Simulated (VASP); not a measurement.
# ZrC (Fm-3m) in VASP: elastic constants with PBEsol

Aim: the elastic constants of ZrC with PBEsol.

Everything below comes from runs of VASP 6.6.1. Logs are shortened: lines on timing, memory, paths and dates and some standing lists are left out, and cuts for length are marked.

### 1 The cell of the first run

It takes space group Fm-3m (No. 225, cubic). The conventional cell has a = 4.669 Å, b = 4.669 Å, c = 4.669 Å, α = 90.00°, β = 90.00°, γ = 90.00°. Within 3.1 Å of Zr (site symmetry m-3m) lie 6 C at 2.33 Å. C (site symmetry m-3m) has 6 Zr at 2.33 Å within 3.1 Å.

### 2 Elastic constants, PBEsol

File INCAR:

```
SYSTEM = ZrC
PREC = Accurate ; ENCUT = 600
EDIFF = 1E-8 ; ISMEAR = -1
SIGMA = 0.1 ; LREAL = .False.
LASPH = .True. ; NELM = 100
ALGO = Normal ; ISIF = 3
LWAVE = .False. ; LCHARG = .True.
GGA = PS ; IBRION = 6
NFREE = 2 ; POTIM = 0.015
NSW = 1
```

File KPOINTS:

```
regular mesh
0
Gamma
  18 18 18
  0 0 0
```

File POSCAR:

```
ZrC
1.0
    0.0000000000      2.3346624498      2.3346624498
    2.3346624498      0.0000000000      2.3346624498
    2.3346624498      2.3346624498      0.0000000000
Zr C
1 1
Direct
    0.5000000000      0.5000000000      0.5000000000
    0.0000000000      0.0000000000      0.0000000000
```

Potentials or basis: VASP PAW PBE potentials, release 64 (Zr_sv, C).

Started as:

```bash
$ cat potpaw_PBE.64/Zr_sv/POTCAR potpaw_PBE.64/C/POTCAR > POTCAR
$ mpirun -np 1 vasp_std > vasp.out
```

OUTCAR:

```text
SYSTEM = ZrC
   PREC = Accurate
   ENCUT = 600
   EDIFF = 1E-8
   ISMEAR = -1
   LREAL = .False.
   LASPH = .True.
   NELM = 100
   ISIF = 3
   GGA = PS
   IBRION = 6
   NFREE = 2
   POTIM = 0.015
   NSW = 1

 ion  position               nearest neighbor table
   1  0.500  0.500  0.500-   2 2.33   2 2.33   2 2.33   2 2.33   2 2.33   2 2.33
   2  0.000  0.000  0.000-   1 2.33   1 2.33   1 2.33   1 2.33   1 2.33   1 2.33

  LATTYP: Found a face centered cubic cell.
 ALAT       =     4.6693248996

  Lattice vectors:

 A1 = (   0.0000000000,   2.3346624498,   2.3346624498)
 A2 = (   2.3346624498,   0.0000000000,   2.3346624498)
 A3 = (   2.3346624498,   2.3346624498,   0.0000000000)

Analysis of symmetry for initial positions (statically):
=====================================================================
 Subroutine PRICEL returns:
 Original cell was already a primitive cell.

 Routine SETGRP: Setting up the symmetry group for a
 face centered cubic supercell.

 Subroutine GETGRP returns: Found 48 space group operations
 (whereof 48 operations were pure point group operations)
 out of a pool of 48 trial point group operations.

The static configuration has the point symmetry O_h .

Analysis of symmetry for dynamics (positions and initial velocities):
=====================================================================
 Subroutine PRICEL returns:
 Original cell was already a primitive cell.

 Routine SETGRP: Setting up the symmetry group for a
 face centered cubic supercell.

 Subroutine GETGRP returns: Found 48 space group operations
 (whereof 48 operations were pure point group operations)
 out of a pool of 48 trial point group operations.

The dynamic configuration has the point symmetry O_h .

 Subroutine INISYM returns: Found 48 space group operations
 (whereof 48 operations are pure point group operations),
 and found     1 'primitive' translations

----------------------------------------------------------------------------------------

                                     Primitive cell

  volume of cell :      25.4508

  direct lattice vectors                    reciprocal lattice vectors
     0.000000000  2.334662450  2.334662450    -0.214163722  0.214163722  0.214163722
     2.334662450  0.000000000  2.334662450     0.214163722 -0.214163722  0.214163722
     2.334662450  2.334662450  0.000000000     0.214163722  0.214163722 -0.214163722

  length of vectors
     3.301711300  3.301711300  3.301711300     0.370942448  0.370942448  0.370942448

  position of ions in fractional coordinates (direct lattice)
     0.500000000  0.500000000  0.500000000
     0.000000000  0.000000000  0.000000000

  ion indices of the primitive-cell ions
   primitive index   ion index
                 1           1
                 2           2

----------------------------------------------------------------------------------------

 KPOINTS: regular mesh

Automatic generation of k-mesh.
 Grid dimensions read from file:
 generate k-points for:   18   18   18

 Generating k-lattice:

  Cartesian coordinates                     Fractional coordinates (reciprocal lattice)
    -0.011897985  0.011897985  0.011897985     0.055555556  0.000000000  0.000000000
     0.011897985 -0.011897985  0.011897985     0.000000000  0.055555556  0.000000000
     0.011897985  0.011897985 -0.011897985     0.000000000  0.000000000  0.055555556

[... 111 lines left out ...]
  -------------------------------------------------------------------------------------
  Total        0.0428262      0.0428262      0.0428262      0.0000000     -0.0000000      0.0000000
  in kB        2.6959843      2.6959843      2.6959843      0.0000000     -0.0000000      0.0000000
  external PRESSURE =       2.6959843 kB  Pullay stress =       0.0000000 kB
[... 89 lines left out ...]
  FREE ENERGIE OF THE ION-ELECTRON SYSTEM (eV)
  ---------------------------------------------------
  free  energy   TOTEN  =       -20.5688706841 eV

  energy  without entropy=      -20.5585276448  energy(sigma->0) =      -20.56369916

[... ionic steps 4 to 14 ...]

--------------------------------------- Ionic step       15  -------------------------------------------

 number of electron      16.0000000 magnetization

------------------------ aborting loop because EDIFF is reached ----------------------------------------
[... 67 lines left out ...]
--------------------------------------- Ionic step       17  -------------------------------------------

 number of electron      16.0000000 magnetization

 Free energy of the ion-electron system (eV)
  ---------------------------------------------------
  ext. energy  EPLUGINS =         0.00000000
  ---------------------------------------------------
  free energy    TOTEN  =       -20.57803777 eV

  energy without entropy =      -20.56757116  energy(sigma->0) =      -20.57280446

 E-fermi :   9.7280     XC(G=0): -12.3783

 val. band max:        9.7237751234   @ k =   0.1111   0.1111   0.0000
 cond. band min:       9.7290856262   @ k =   0.0000   0.1111   0.1111
 fundamental gap:      0.0053105027
 Fermi energy:         9.7279878225

 k-point     1 :       0.0000    0.0000    0.0000
  band No.  band energies     occupation
      1     -38.1751      2.00000
      2     -15.9029      2.00000
      3     -15.9028      2.00000
      4     -15.9028      2.00000
      5      -1.6285      2.00000
      6      10.6279      0.00025
      7      10.6279      0.00025
      8      10.6716      0.00016
      9      10.7861      0.00005
     10      10.8377      0.00003
     11      10.8377      0.00003
     12      12.5860      0.00000
[... 331 lines left out ...]
 k-point    24 :      -0.2222    0.0556    0.0000
  band No.  band energies     occupation
      1     -38.1199      2.00000
      2     -16.3638      2.00000
      3     -15.9764      2.00000
      4     -15.9311      2.00000
      5      -0.3614      2.00000
      6       6.9879      2.00000
      7       7.8320      2.00000
      8       8.1512      2.00000
      9      11.9373      0.00000
     10      12.2915      0.00000
     11      12.9202      0.00000
     12      15.8079      0.00000

 [... further k-points ...]

------------------------ aborting loop because EDIFF is reached ----------------------------------------

  FORCE on cell =-STRESS in cart. coord.  units (eV):
  Direction    XX          YY          ZZ          XY          YZ          ZX
  --------------------------------------------------------------------------------------
  -------------------------------------------------------------------------------------
  Total        0.0523534      0.0423031      0.0423031      0.0000000      0.0000000      0.0000000
  in kB        3.2957418      2.6630595      2.6630595      0.0000000      0.0000000      0.0000000
  external PRESSURE =       2.8739536 kB  Pullay stress =       0.0000000 kB
[... 17 lines left out ...]
  FREE ENERGIE OF THE ION-ELECTRON SYSTEM (eV)
  ---------------------------------------------------
  free  energy   TOTEN  =       -20.5780377666 eV

  energy  without entropy=      -20.5675711619  energy(sigma->0) =      -20.57280446

 INTERNAL STRAIN TENSORS FROM STRAINED CELLS
 ============================================

 INTERNAL STRAIN TENSOR FOR ION    1 for displacements in x,y,z  (eV/Angst):
          X           Y           Z          XY          YZ          ZX
  --------------------------------------------------------------------------------
  x    -0.00000     0.00000    -0.00000    -0.00000    -0.00000     0.00000
  y    -0.00000     0.00000     0.00000     0.00000     0.00000     0.00000
  z     0.00000     0.00000    -0.00000    -0.00000    -0.00000     0.00000

 INTERNAL STRAIN TENSORS FROM DISPLACED ATOMS
 ============================================

 INTERNAL STRAIN TENSOR FOR ION    1 for displacements in x,y,z  (eV/Angst):
          X           Y           Z          XY          YZ          ZX
  --------------------------------------------------------------------------------
  x     0.00000     0.00000     0.00000     0.00000     0.00000     0.00000
  y     0.00000     0.00000     0.00000     0.00000     0.00000     0.00000
  z     0.00000     0.00000     0.00000     0.00000     0.00000     0.00000

 INTERNAL STRAIN TENSOR FOR ION    2 for displacements in x,y,z  (eV/Angst):
          X           Y           Z          XY          YZ          ZX
  --------------------------------------------------------------------------------
  x     0.00000     0.00000     0.00000     0.00000     0.00000     0.00000
  y     0.00000     0.00000     0.00000     0.00000     0.00000     0.00000
  z     0.00000     0.00000     0.00000     0.00000     0.00000     0.00000

 Eigenvectors and eigenvalues of the dynamical matrix
 ----------------------------------------------------

   1 f  =   13.289596 THz    83.500994 2PiTHz  443.293204 cm-1    54.961328 meV
             X         Y         Z           dx          dy          dz
      2.334662  2.334662  2.334662     0.300406    0.161691    0.000000
      0.000000  0.000000  0.000000    -0.827725   -0.445515   -0.000000
[... 21 lines left out ...]
   6 f/i=    0.000866 THz     0.005439 2PiTHz    0.028872 cm-1     0.003580 meV
             X         Y         Z           dx          dy          dz
      2.334662  2.334662  2.334662     0.088358   -0.934563    0.048967
      0.000000  0.000000  0.000000     0.032068   -0.339181    0.017772

--------------------------------------------------------------------------------------------------------

 ELASTIC MODULI CONTR FROM IONIC RELAXATION (kBar)
 Direction    XX          YY          ZZ          XY          YZ          ZX
 --------------------------------------------------------------------------------
 XX           0.0000      0.0000      0.0000      0.0000      0.0000      0.0000
 YY           0.0000      0.0000      0.0000      0.0000      0.0000      0.0000
 ZZ           0.0000      0.0000      0.0000      0.0000      0.0000      0.0000
 XY           0.0000      0.0000      0.0000      0.0000      0.0000      0.0000
 YZ           0.0000      0.0000      0.0000      0.0000      0.0000      0.0000
 ZX           0.0000      0.0000      0.0000      0.0000      0.0000      0.0000
 --------------------------------------------------------------------------------

 TOTAL ELASTIC MODULI (kBar)
 Direction    XX          YY          ZZ          XY          YZ          ZX
 --------------------------------------------------------------------------------
 XX        4992.3370   1055.0959   1055.0959      0.0000     -0.0000      0.0000
 YY        1055.0959   4992.3370   1055.0959      0.0000      0.0000     -0.0000
 ZZ        1055.0959   1055.0959   4992.3370     -0.0000      0.0000     -0.0000
 XY           0.0000      0.0000     -0.0000   1554.8683      0.0000     -0.0000
 YZ          -0.0000      0.0000      0.0000      0.0000   1554.8683      0.0000
 ZX           0.0000     -0.0000     -0.0000     -0.0000      0.0000   1554.8683
 --------------------------------------------------------------------------------
```

It took 52 min on 1 thread of Intel Xeon Platinum 8488C (Sapphire Rapids), shared host; peak memory 1.1 GiB.

Results:

- Elastic constants C11, C12, C44: 499, 106, 155 GPa
- Voigt bulk modulus: 237 GPa
- Highest phonon frequency at Γ: 443 cm⁻¹

Phonon frequencies in cm⁻¹ (negative: imaginary):
```csv
q point,frequencies
"(0.000, 0.000, 0.000)",0 0 0 443 443 443
```

Elastic tensor in Voigt notation (GPa, in the Cartesian axes of the cell as first typed):
```
499 106 106   0   0   0
106 499 106   0   0   0
106 106 499   0   0   0
  0   0   0 155   0   0
  0   0   0   0 155   0
  0   0   0   0   0 155
```

Clamped-ion elastic tensor (GPa):
```
499 106 106   0   0   0
106 499 106   0   0   0
106 106 499   0   0   0
  0   0   0 155   0   0
  0   0   0   0 155   0
  0   0   0   0   0 155
```

Caveat: the PAW data sets were made with another functional, which shifts forces and pressure a little.
